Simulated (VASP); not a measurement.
# MoS2 (P1) in VASP: single point with PBE

Aim: the single point of MoS2 with PBE.

Everything below comes from runs of VASP 6.6.1. Logs are shortened: lines on timing, memory, paths and dates and some standing lists are left out, and cuts for length are marked.

## Step 1: The cell of the first run

The typed cell holds 24 atoms: a = 6.383 Å, b = 5.528 Å, c = 12.735 Å, α = 90.00°, β = 90.00°, γ = 90.00°.

## Step 2: Single point, PBE

INCAR reads:

```
PREC     = Accurate       # precision mode
ENCUT    = 520            # plane-wave cutoff, eV
EDIFF    = 1E-6           # SCF threshold, eV
ISMEAR   = -1             # smearing method
SIGMA    = 0.17           # smearing width, eV
LREAL    = Auto         
LASPH    = T              # aspherical terms in the spheres
NELM     = 100            # most SCF steps
ALGO     = Normal         # electronic algorithm
ISIF     = 2              # what is computed and relaxed
LWAVE    = F              # write WAVECAR
LCHARG   = F              # write CHGCAR
GGA      = PE             # functional
NBANDS   = 122            # bands
```

KPOINTS reads:

```
Automatic mesh
0
Gamma
  2 2 1
```

POSCAR reads:

```
MoS2
1.0
   -3.1914850000     -5.5278130000      0.0000000000
    4.7872270000     -2.7639070000      0.0000000000
    0.0000000000      0.0000000000     12.7354460000
Mo S
8 16
Direct
    0.4984703818      0.3396456333      0.2804613203
    0.5583933408      0.6562471283      0.7877541156
    0.2262655698      0.8472594201      0.2823772328
    0.2985870682      0.1351588612      0.7881153122
   -0.0061774220      0.3622942573      0.2803513909
    0.0419401704      0.6441832453      0.7975770931
    0.7601705779      0.8463089377      0.2768022416
    0.7685044344      0.1349362323      0.8034897247
    0.5281243960      0.2780944142      0.6685121196
    0.5003947639      0.7194566673      0.1625777378
    0.5282219030      0.3404919550      0.9075536106
    0.5099068202      0.6655543947      0.3974105029
    0.2956773093      0.7763470789      0.6694229633
    0.2358104739      0.1917154943      0.1686160029
    0.3055122348      0.8397842247      0.9054649519
    0.2243020834      0.2190739513      0.4103978769
    0.0217038852      0.3109456944      0.6765683746
   -0.0088261589      0.6873564689      0.1587145044
    0.0320203978      0.3185335935      0.9034783705
    0.0133667241      0.7182988606      0.4175904008
    0.8191286827      0.8330996011      0.6728935916
    0.7162476484      0.1962500684      0.1353859142
    0.7931354251      0.7858787168      0.9288720631
    0.7728417627      0.1666753828      0.4011088422
```

Potentials or basis: VASP PAW PBE potentials, release 64 (Mo_sv, S).

Started as:

```console
$ cat potpaw_PBE.64/Mo_sv/POTCAR potpaw_PBE.64/S/POTCAR > POTCAR
$ mpirun -np 1 vasp_std > vasp.out
```

OUTCAR:

```text
PREC = Accurate
   ENCUT = 520
   EDIFF = 1E-6
   ISMEAR = -1
   LREAL = Auto
   LASPH = T
   NELM = 100
   ISIF = 2
   GGA = PE

 ion  position               nearest neighbor table
   1  0.498  0.340  0.280-  12 2.34  14 2.35  22 2.44  16 2.50  24 2.52  10 2.58   5 3.16   7 3.20
                             5 3.22   3 3.23   7 3.26   3 3.30
   2  0.558  0.656  0.788-  11 2.33  13 2.35  21 2.42  15 2.43  23 2.45   9 2.59   8 2.97   6 3.09
                             4 3.12   8 3.18   6 3.30   4 3.32
   3  0.226  0.847  0.282-  20 2.31  18 2.35  14 2.39  10 2.43  12 2.54  16 2.62   7 2.98   5 3.06
                             5 3.21   1 3.23   1 3.30   7 3.41
   4  0.299  0.135  0.788-  15 2.21   9 2.26  11 2.40  19 2.47  17 2.47  13 2.49   8 3.01   2 3.12
                             6 3.17   6 3.26   2 3.32   8 3.39
   5  0.994  0.362  0.280-  14 2.30  24 2.35  16 2.35  18 2.37  20 2.63  22 2.72   7 3.06   3 3.06
                             1 3.16   3 3.21   7 3.22   1 3.22
   6  0.042  0.644  0.798-  19 2.25  21 2.37  17 2.41  13 2.41  15 2.43  23 2.44   2 3.09   4 3.17
                             8 3.23   4 3.26   2 3.30   8 3.31
   7  0.760  0.846  0.277-  18 2.28  10 2.31  24 2.38  12 2.43  20 2.52  22 2.66   3 2.98   5 3.06
                             1 3.20   5 3.22   1 3.26   3 3.41
   8  0.769  0.135  0.803-  11 2.32  19 2.34  21 2.38   9 2.44  17 2.48  23 2.51   2 2.97   4 3.01
                             2 3.18   6 3.23   6 3.31   4 3.39
   9  0.528  0.278  0.669-   4 2.26   8 2.44   2 2.59
  10  0.500  0.719  0.163-   7 2.31   3 2.43   1 2.58
  11  0.528  0.340  0.908-   8 2.32   2 2.33   4 2.40
  12  0.510  0.666  0.397-   1 2.34   7 2.43   3 2.54
  13  0.296  0.776  0.669-   2 2.35   6 2.41   4 2.49
  14  0.236  0.192  0.169-   5 2.30   1 2.35   3 2.39
[... 8 lines left out ...]
  23  0.793  0.786  0.929-   6 2.44   2 2.45   8 2.51
  24  0.773  0.167  0.401-   5 2.35   7 2.38   1 2.52

  LATTYP: Found a simple orthorhombic cell.
 ALAT       =     5.5278136957
 B/A-ratio  =     1.1547004542
 C/A-ratio  =     2.3038848089

  Lattice vectors:

 A1 = (  -4.7872270000,   2.7639070000,   0.0000000000)
 A2 = (  -3.1914850000,  -5.5278130000,   0.0000000000)
 A3 = (   0.0000000000,   0.0000000000,  12.7354460000)

Analysis of symmetry for initial positions (statically):
=====================================================================
 Subroutine PRICEL returns:
 Original cell was already a primitive cell.

 Routine SETGRP: Setting up the symmetry group for a
 simple orthorhombic supercell.

 Subroutine GETGRP returns: Found  1 space group operations
 (whereof  1 operations were pure point group operations)
 out of a pool of  8 trial point group operations.

The static configuration has the point symmetry C_1 .

Analysis of symmetry for dynamics (positions and initial velocities):
=====================================================================
 Subroutine PRICEL returns:
 Original cell was already a primitive cell.

 Routine SETGRP: Setting up the symmetry group for a
 simple orthorhombic supercell.

 Subroutine GETGRP returns: Found  1 space group operations
 (whereof  1 operations were pure point group operations)
 out of a pool of  8 trial point group operations.

The dynamic configuration has the point symmetry C_1 .

 Subroutine INISYM returns: Found  1 space group operations
 (whereof  1 operations are pure point group operations),
 and found     1 'primitive' translations

----------------------------------------------------------------------------------------

                                     Primitive cell

  volume of cell :     449.3557

  direct lattice vectors                    reciprocal lattice vectors
    -3.191485000 -5.527813000  0.000000000    -0.078333457 -0.135677518  0.000000000
     4.787227000 -2.763907000  0.000000000     0.156666886 -0.090451688  0.000000000
     0.000000000  0.000000000 12.735446000     0.000000000  0.000000000  0.078521004

  length of vectors
     6.382968985  5.527813696 12.735446000     0.156666906  0.180903347  0.078521004

  position of ions in fractional coordinates (direct lattice)
     0.498470382  0.339645633  0.280461320
     0.558393341  0.656247128  0.787754116
     0.226265570  0.847259420  0.282377233
     0.298587068  0.135158861  0.788115312
     0.993822578  0.362294257  0.280351391
     0.041940170  0.644183245  0.797577093
[... 16 lines left out ...]
     0.793135425  0.785878717  0.928872063
     0.772841763  0.166675383  0.401108842

  ion indices of the primitive-cell ions
   primitive index   ion index
                 1           1
                 2           2
                 3           3
                 4           4
                 5           5
                 6           6
[... 16 lines left out ...]
                23          23
                24          24

----------------------------------------------------------------------------------------

 KPOINTS: Automatic mesh

Automatic generation of k-mesh.
 Grid dimensions read from file:
 generate k-points for:    2    2    1

 Generating k-lattice:

  Cartesian coordinates                     Fractional coordinates (reciprocal lattice)
    -0.039166729 -0.067838759  0.000000000     0.500000000  0.000000000  0.000000000
     0.078333443 -0.045225844  0.000000000     0.000000000  0.500000000  0.000000000
     0.000000000  0.000000000  0.078521004     0.000000000  0.000000000  1.000000000

  Length of vectors
     0.078333453  0.090451674  0.078521004

  Shift w.r.t. Gamma in fractional coordinates (k-lattice)
     0.000000000  0.000000000  0.000000000

 Subroutine IBZKPT returns following result:
 ===========================================

 Found      4 irreducible k-points:

 Following reciprocal coordinates:
            Coordinates               Weight
  0.000000  0.000000  0.000000      1.000000
  0.500000  0.000000  0.000000      1.000000
  0.000000  0.500000  0.000000      1.000000
  0.500000  0.500000  0.000000      1.000000
   k-points           NKPTS =      4   k-points in BZ     NKDIM =      4   number of bands    NBANDS=    122
   number of dos      NEDOS =    301   number of ions     NIONS =     24
   total plane-waves  NPLWV = 193536
   dimension x,y,z NGX =    48 NGY =   42 NGZ =   96
   dimension x,y,z NGXF=    96 NGYF=   84 NGZF=  192
   ions per type =               8  16
   NGX,Y,Z   is equivalent  to a cutoff of  12.50, 12.63, 12.53 a.u.
   NGXF,Y,Z  is equivalent  to a cutoff of  25.00, 25.26, 25.06 a.u.
 SYSTEM =  unknown system
   PREC   = accura    normal or accurate (medium, high low for compatibility)
   ISTART =      0    job   : 0-new  1-cont  2-samecut
   ICHARG =      2    charge: 1-file 2-atom 10-const
   ISPIN  =      1    spin polarized calculation?
   LNONCOLLINEAR =      F non collinear calculations
   LSORBIT =      F    spin-orbit coupling
   LASPH  =      T    aspherical Exc in radial PAW
   ENCUT  =  520.0 eV  38.22 Ry    6.18 a.u.  11.87 10.28 23.68*2*pi/ulx,y,z
   NELM   =    100;   NELMIN=  2; NELMDL= -5     # of ELM steps
   EDIFF  = 0.1E-05   stopping-criterion for ELM
   LREAL  =      T    real-space projection
   EDIFFG = 0.1E-04   stopping-criterion for IOM
   NSW    =      0    number of steps for IOM
   IBRION =     -1    ionic relax: 0-MD 1-quasi-New 2-CG
   NFREE  =      0    steps in history (QN), initial steepest desc. (CG)
   ISIF   =      2    stress and relaxation
   ISYM   =      2    0-nonsym 1-usesym 2-fastsym
   POTIM  = 0.5000    time-step for ionic-motion
   TEBEG  =    0.0;   TEEND  =   0.0 temperature during run
   PSTRESS=    0.0 pullay stress
   NELECT =     208.0000    total number of electrons
   NUPDOWN=      -1.0000    fix difference up-down
   EMIN   =  10.00;   EMAX   =-10.00  energy-range for DOS
   EFERMI =   0.00;   METHOD = LEGACY
   ISMEAR =    -1;   SIGMA  =   0.17  broadening in eV -4-tet -1-fermi 0-gaus
   EFERMI_NEDOS =   21; number of points for ismear=-14 and -15
   IALGO  =     38    algorithm
   IMIX   =      4    mixing-type and parameters
     AMIX     =   0.40;   BMIX     =  1.00
     AMIX_MAG =   1.60;   BMIX_MAG =  1.00
  volume/ion in A,a.u.               =      18.72       126.35
  Fermi-wavevector in a.u.,A,eV,Ry     =   1.266385  2.393121 21.820093  1.603732
  Thomas-Fermi vector in A             =   2.399589
   LORBIT       =      0    0 simple, 1 ext, 2 COOP (PROOUT), +10 PAW based schemes
   GGA     = PE    functional components
   LHFCALC =     F    Hartree Fock is set to
   AEXX    =    0.0000 exact exchange contribution
   IVDW    =     0    specifies the selected vdW correction
   LEPSILON=     F    determine dielectric tensor
   LRPA    =     F    only Hartree local field effects (RPA)
 non-spin polarized calculation
  energy-cutoff  :      520.00
  volume of cell :      449.36
 maximum number of plane-waves:     12152
 NGX is ok and might be reduce to    48

 number of electron     208.0000006 magnetization

 Free energy of the ion-electron system (eV)
  ---------------------------------------------------
  ext. energy  EPLUGINS =         0.00000000
  ---------------------------------------------------
  free energy    TOTEN  =      -170.40492122 eV

  energy without entropy =     -170.21743534  energy(sigma->0) =     -170.31117828

 E-fermi :   7.1080     XC(G=0): -10.4915

 val. band max:        6.9049688567   @ k =   0.0000   0.0000   0.0000
 cond. band min:       7.5102102608   @ k =   0.5000   0.5000   0.0000
 fundamental gap:      0.6052414041
 Fermi energy:         7.1080461444

 k-point     1 :       0.0000    0.0000    0.0000
  band No.  band energies     occupation
      1     -54.6448      2.00000
      2     -54.6050      2.00000
      3     -54.5994      2.00000
      4     -54.5985      2.00000
      5     -54.5896      2.00000
      6     -54.5634      2.00000
[... 108 lines left out ...]
    115       8.7016      0.00017
    116       8.8502      0.00007

 k-point     2 :       0.5000    0.0000    0.0000
  band No.  band energies     occupation
      1     -54.6394      2.00000
      2     -54.6086      2.00000
      3     -54.6034      2.00000
      4     -54.5952      2.00000
      5     -54.5865      2.00000
      6     -54.5678      2.00000
[... 108 lines left out ...]
    115       8.6469      0.00023
    116       8.7226      0.00015

 k-point     3 :       0.0000    0.5000    0.0000
  band No.  band energies     occupation
      1     -54.6316      2.00000
      2     -54.6174      2.00000
      3     -54.5966      2.00000
      4     -54.5960      2.00000
      5     -54.5923      2.00000
      6     -54.5581      2.00000
[... 108 lines left out ...]
    115       8.6512      0.00023
    116       8.6988      0.00017

 k-point     4 :       0.5000    0.5000    0.0000
  band No.  band energies     occupation
      1     -54.6284      2.00000
      2     -54.6145      2.00000
      3     -54.6005      2.00000
      4     -54.5945      2.00000
      5     -54.5939      2.00000
      6     -54.5597      2.00000
[... 108 lines left out ...]
    115       8.6541      0.00022
    116       8.7154      0.00016
 [bands above 116 left out]

------------------------ aborting loop because EDIFF is reached ----------------------------------------

  FORCE on cell =-STRESS in cart. coord.  units (eV):
  Direction    XX          YY          ZZ          XY          YZ          ZX
  --------------------------------------------------------------------------------------
  -------------------------------------------------------------------------------------
  Total        6.3208319      7.3381346     11.2894037     -1.0696180      6.8312944     -2.0658113
  in kB       22.5369184     26.1641100     40.2523551     -3.8137215     24.3569718     -7.3656476
  external PRESSURE =      29.6511278 kB  Pullay stress =       0.0000000 kB

 VOLUME and BASIS-vectors are now :
 -----------------------------------------------------------------------------
  energy-cutoff  :      520.00
  volume of cell :      449.36
      direct lattice vectors                 reciprocal lattice vectors
    -3.191485000 -5.527813000  0.000000000    -0.078333457 -0.135677518  0.000000000
     4.787227000 -2.763907000  0.000000000     0.156666886 -0.090451688  0.000000000
     0.000000000  0.000000000 12.735446000     0.000000000  0.000000000  0.078521004

 POSITION                                       TOTAL-FORCE (eV/Angst)
 -----------------------------------------------------------------------------------
      0.03510     -3.69420      3.57180         0.469956     -0.492999      0.039866
      1.35950     -4.90050     10.03240        -1.046953      1.277719     -0.194169
      3.33390     -3.59250      3.59620         0.220904     -3.220660      0.931058
     -0.30590     -2.02410     10.03700         2.950996      1.499494     -0.856368
     -1.43738     -6.49501      3.57040         1.044002      0.612507      0.406102
      2.95000     -2.01230     10.15750         1.204474     -1.020484     -1.284899
[... 16 lines left out ...]
      1.23090     -6.55640     11.82960         0.978621     -0.571892     -0.940653
     -1.66860     -4.73280      5.10830         1.479299      1.112630     -0.318406
 -----------------------------------------------------------------------------------
    total drift:                                0.000567     -0.008998      0.003205

  FREE ENERGIE OF THE ION-ELECTRON SYSTEM (eV)
  ---------------------------------------------------
  free  energy   TOTEN  =      -170.4049212239 eV

  energy  without entropy=     -170.2174353368  energy(sigma->0) =     -170.31117828
```

It took 9.2 min on 1 thread of Intel Xeon Platinum 8488C (Sapphire Rapids), shared host; peak memory 0.49 GiB.

What came out:

* Free energy: -170.4049 eV
* Pressure: 3.0 GPa
* Largest force: 3.419 eV/Å
* Band gap on the k mesh: 0.61 eV (least direct gap 1.01 eV)

Forces in eV/Å, atoms in the order of the input:
```
Mo   0.470 -0.493  0.040
Mo  -1.047  1.278 -0.194
Mo   0.221 -3.221  0.931
Mo   2.951  1.499 -0.856
Mo   1.044  0.613  0.406
Mo   1.204 -1.020 -1.285
Mo   1.779  0.017  1.358
Mo  -0.726 -1.794 -1.916
S    0.579 -2.123 -0.655
S   -1.326  1.765 -0.509
S   -0.525  0.839  1.460
S    1.008 -0.108  0.259
S    1.166 -0.581 -0.399
S   -0.547  0.106 -1.373
S   -1.946  1.092  2.029
S   -1.870 -0.503 -0.812
S   -0.372  0.151 -0.089
S   -0.701 -0.461 -0.980
S   -1.746  0.140  2.568
S   -0.842  1.925 -1.047
S   -0.292  1.233 -0.095
S   -0.942 -0.895  2.419
S    0.979 -0.572 -0.941
S    1.479  1.113 -0.318
```

Levels at points of the mesh, in eV from the valence-band top:
| k point | band 100 | band 101 | band 102 | band 103 | band 104 | band 105 | band 106 | band 107 | band 108 | band 109 |
| --- | --- | --- | --- | --- | --- | --- | --- | --- | --- | --- |
| (0.00, 0.00, 0.00) | -1.07 | -0.93 | -0.88 | -0.77 | 0.00 | 1.01 | 1.11 | 1.36 | 1.47 | 1.50 |
| (0.50, 0.00, 0.00) | -0.95 | -0.90 | -0.81 | -0.58 | -0.49 | 0.71 | 0.84 | 0.91 | 0.98 | 1.12 |
| (0.00, 0.50, 0.00) | -1.13 | -1.06 | -0.95 | -0.93 | -0.81 | 0.97 | 1.13 | 1.16 | 1.27 | 1.33 |
| (0.50, 0.50, 0.00) | -1.25 | -1.19 | -1.08 | -1.05 | -0.82 | 0.61 | 0.83 | 0.90 | 1.17 | 1.29 |

Caveat: the k points lie up to 0.57 Å⁻¹ apart; the atoms stand as in a frame of molecular dynamics; forces of over 1 eV/Å act on the atoms, so gaps and moduli don't describe the material at rest. A k mesh can miss the band edges.
